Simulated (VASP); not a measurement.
# VN (d.b) (Fm-3m) in VASP: single point with PBE+D3(BJ)

Aim: the single point of VN (d.b) with PBE+D3(BJ).

All numbers are computed with VASP 6.6.1; they aren't measurements. Logs are shortened: lines on timing, memory, paths and dates and some standing lists are left out, and cuts for length are marked.

### 1 The cell of the first run

Symmetry: Fm-3m, No. 225, cubic system. Conventional cell: a = 4.080 Å, b = 4.080 Å, c = 4.080 Å, α = 90.00°, β = 90.00°, γ = 90.00°. Within 2.7 Å of V (site symmetry m-3m) lie 6 N at 2.04 Å. N (site symmetry m-3m) has 6 V at 2.04 Å within 2.7 Å.

### 2 Single point, PBE+D3(BJ)

File INCAR:

```
SYSTEM = VN
PREC = Accurate
ENCUT = 600
EDIFF = 1E-6
ISMEAR = 0
SIGMA = 0.1
LREAL = .False.
LASPH = .True.
NELM = 120
ALGO = Normal
ISIF = 2
LWAVE = .False.
LCHARG = .False.
GGA = PE
IVDW = 12
NBANDS = 16
GGA_COMPAT = .False.
```

File KPOINTS:

```
regular mesh
0
Gamma
  8 8 8
  0 0 0
```

File POSCAR:

```
VN
1.0
    0.0000000000      2.0400000000      2.0400000000
    2.0400000000      0.0000000000      2.0400000000
    2.0400000000      2.0400000000      0.0000000000
V N
1 1
Direct
    0.0000000000      0.0000000000      0.0000000000
    0.5000000000      0.5000000000      0.5000000000
```

Potentials or basis: VASP PAW PBE potentials, release 64 (V_sv, N).

On the command line:

```bash
$ cat potpaw_PBE.64/V_sv/POTCAR potpaw_PBE.64/N/POTCAR > POTCAR
$ mpirun -np 1 vasp_std > vasp.out
```

OUTCAR:

```text
SYSTEM = VN
   PREC = Accurate
   ENCUT = 600
   EDIFF = 1E-6
   ISMEAR = 0
   LREAL = .False.
   LASPH = .True.
   NELM = 120
   ISIF = 2
   GGA = PE
   IVDW = 12
 IVDW          = 12

 ion  position               nearest neighbor table
   1  0.000  0.000  0.000-   2 2.04   2 2.04   2 2.04   2 2.04   2 2.04   2 2.04
   2  0.500  0.500  0.500-   1 2.04   1 2.04   1 2.04   1 2.04   1 2.04   1 2.04

  LATTYP: Found a face centered cubic cell.
 ALAT       =     4.0800000000

  Lattice vectors:

 A1 = (   0.0000000000,   2.0400000000,   2.0400000000)
 A2 = (   2.0400000000,   0.0000000000,   2.0400000000)
 A3 = (   2.0400000000,   2.0400000000,   0.0000000000)

Analysis of symmetry for initial positions (statically):
=====================================================================
 Subroutine PRICEL returns:
 Original cell was already a primitive cell.

 Routine SETGRP: Setting up the symmetry group for a
 face centered cubic supercell.

 Subroutine GETGRP returns: Found 48 space group operations
 (whereof 48 operations were pure point group operations)
 out of a pool of 48 trial point group operations.

The static configuration has the point symmetry O_h .

Analysis of symmetry for dynamics (positions and initial velocities):
=====================================================================
 Subroutine PRICEL returns:
 Original cell was already a primitive cell.

 Routine SETGRP: Setting up the symmetry group for a
 face centered cubic supercell.

 Subroutine GETGRP returns: Found 48 space group operations
 (whereof 48 operations were pure point group operations)
 out of a pool of 48 trial point group operations.

The dynamic configuration has the point symmetry O_h .

 Subroutine INISYM returns: Found 48 space group operations
 (whereof 48 operations are pure point group operations),
 and found     1 'primitive' translations

----------------------------------------------------------------------------------------

                                     Primitive cell

  volume of cell :      16.9793

  direct lattice vectors                    reciprocal lattice vectors
     0.000000000  2.040000000  2.040000000    -0.245098039  0.245098039  0.245098039
     2.040000000  0.000000000  2.040000000     0.245098039 -0.245098039  0.245098039
     2.040000000  2.040000000  0.000000000     0.245098039  0.245098039 -0.245098039

  length of vectors
     2.884995667  2.884995667  2.884995667     0.424522257  0.424522257  0.424522257

  position of ions in fractional coordinates (direct lattice)
     0.000000000  0.000000000  0.000000000
[... 79 lines left out ...]
   LREAL  =      F    real-space projection
   EDIFFG = 0.1E-04   stopping-criterion for IOM
   NSW    =      0    number of steps for IOM
   IBRION =     -1    ionic relax: 0-MD 1-quasi-New 2-CG
   NFREE  =      0    steps in history (QN), initial steepest desc. (CG)
   ISIF   =      2    stress and relaxation
   ISYM   =      2    0-nonsym 1-usesym 2-fastsym
   POTIM  = 0.5000    time-step for ionic-motion
   TEBEG  =    0.0;   TEEND  =   0.0 temperature during run
   PSTRESS=    0.0 pullay stress
   NELECT =      18.0000    total number of electrons
   NUPDOWN=      -1.0000    fix difference up-down
   EMIN   =  10.00;   EMAX   =-10.00  energy-range for DOS
   EFERMI =   0.00;   METHOD = LEGACY
   ISMEAR =     0;   SIGMA  =   0.10  broadening in eV -4-tet -1-fermi 0-gaus
   EFERMI_NEDOS =   21; number of points for ismear=-14 and -15
   IALGO  =     38    algorithm
   IMIX   =      4    mixing-type and parameters
     AMIX     =   0.40;   BMIX     =  1.00
     AMIX_MAG =   1.60;   BMIX_MAG =  1.00
  volume/ion in A,a.u.               =       8.49        57.29
  Fermi-wavevector in a.u.,A,eV,Ry     =   1.669266  3.154455 37.911932  2.786448
  Thomas-Fermi vector in A             =   2.754969
   LORBIT       =      0    0 simple, 1 ext, 2 COOP (PROOUT), +10 PAW based schemes
   GGA     = PE    functional components
   LHFCALC =     F    Hartree Fock is set to
   AEXX    =    0.0000 exact exchange contribution
   IVDW    =    12    specifies the selected vdW correction
   LEPSILON=     F    determine dielectric tensor
   LRPA    =     F    only Hartree local field effects (RPA)
 non-spin polarized calculation
 Gauss-broadening in eV      SIGMA  =   0.10
  energy-cutoff  :      600.00
  volume of cell :       16.98
 maximum number of plane-waves:       588
   NGX = 11   NGY = 11   NGZ = 11

 number of electron      18.0000006 magnetization

 Free energy of the ion-electron system (eV)
  ---------------------------------------------------
  ext. energy  EPLUGINS =         0.00000000
  ---------------------------------------------------
  free energy    TOTEN  =       -19.28913237 eV

  energy without entropy =      -19.27651559  energy(sigma->0) =      -19.28282398

 E-fermi :  12.4823     XC(G=0): -13.7822

 val. band max:       12.4417485434   @ k =   0.2500   0.0000   0.0000
 cond. band min:      12.4984657177   @ k =  -0.3750   0.2500   0.0000
 fundamental gap:      0.0567171743
 Fermi energy:        12.4823017180

 k-point     1 :       0.0000    0.0000    0.0000
  band No.  band energies     occupation
      1     -53.0001      2.00000
      2     -26.6170      2.00000
      3     -26.6170      2.00000
      4     -26.6170      2.00000
      5      -5.7724      2.00000
      6      10.1433      2.00000
[... 433 lines left out ...]
      3     -26.8066      2.00000
      4     -26.7148      2.00000
      5      -3.1922      2.00000
      6       4.3145      2.00000
[... 8 lines left out ...]
     15      25.7311      0.00000
     16      26.7055      0.00000

 [... further k-points ...]

------------------------ aborting loop because EDIFF is reached ----------------------------------------

 Edisp (eV)   -0.94759

 E8    (eV) :    -0.3917

  FORCE on cell =-STRESS in cart. coord.  units (eV):
  Direction    XX          YY          ZZ          XY          YZ          ZX
  --------------------------------------------------------------------------------------
  -------------------------------------------------------------------------------------
  Total       0.03471     0.03471     0.03471     0.00000     0.00000     0.00000
  in kB       3.27570     3.27570     3.27570     0.00000     0.00000     0.00000
  external pressure =        3.28 kB  Pullay stress =        0.00 kB

 VOLUME and BASIS-vectors are now :
 -----------------------------------------------------------------------------
  energy-cutoff  :      600.00
  volume of cell :       16.98
      direct lattice vectors                 reciprocal lattice vectors
     0.000000000  2.040000000  2.040000000    -0.245098039  0.245098039  0.245098039
     2.040000000  0.000000000  2.040000000     0.245098039 -0.245098039  0.245098039
     2.040000000  2.040000000  0.000000000     0.245098039  0.245098039 -0.245098039

 POSITION                                       TOTAL-FORCE (eV/Angst)
 -----------------------------------------------------------------------------------
      0.00000      0.00000      0.00000         0.000000      0.000000      0.000000
      2.04000      2.04000      2.04000         0.000000      0.000000      0.000000
 -----------------------------------------------------------------------------------
    total drift:                                0.000000     -0.000000     -0.000000

  FREE ENERGIE OF THE ION-ELECTRON SYSTEM (eV)
  ---------------------------------------------------
  free  energy   TOTEN  =       -20.2367234950 eV

  energy  without entropy=      -20.2241067088  energy(sigma->0) =      -20.23041510
```

Run time: 17 s. Hardware: 1 thread of Intel Xeon 8259CL, shared host; peak memory 0.15 GiB.

What came out:

- Free energy: -20.2367 eV
- Pressure: 0.3 GPa
- Band gap on the k mesh: zero (band 9 reaches 13.06 eV, above the bottom of band 10 at 10.83 eV)
- Dispersion energy per atom: -0.474 eV

Levels at points of the mesh, in eV from the Fermi level:
```
           k point  band 6  band 7  band 8  band 9  band 10  band 11  band 12  band 13
(0.00, 0.00, 0.00)   -2.34   -2.34   -2.34   -1.65    -1.65    -1.65    -0.54    -0.54
(0.50, 0.00, 0.00)   -9.18   -6.34   -6.34    0.58     0.58     1.49     5.15     5.15
(0.50, 0.50, 0.00)   -6.84   -4.04   -3.79   -3.79     0.48     1.23     1.23     2.82
```

Caveat: the run has no spin polarisation; pairwise dispersion overbinds metals, which lowers pressure and volume. With open d or f shells a metallic result of PBE can be an artefact of self-interaction; +U or a hybrid may open a gap.
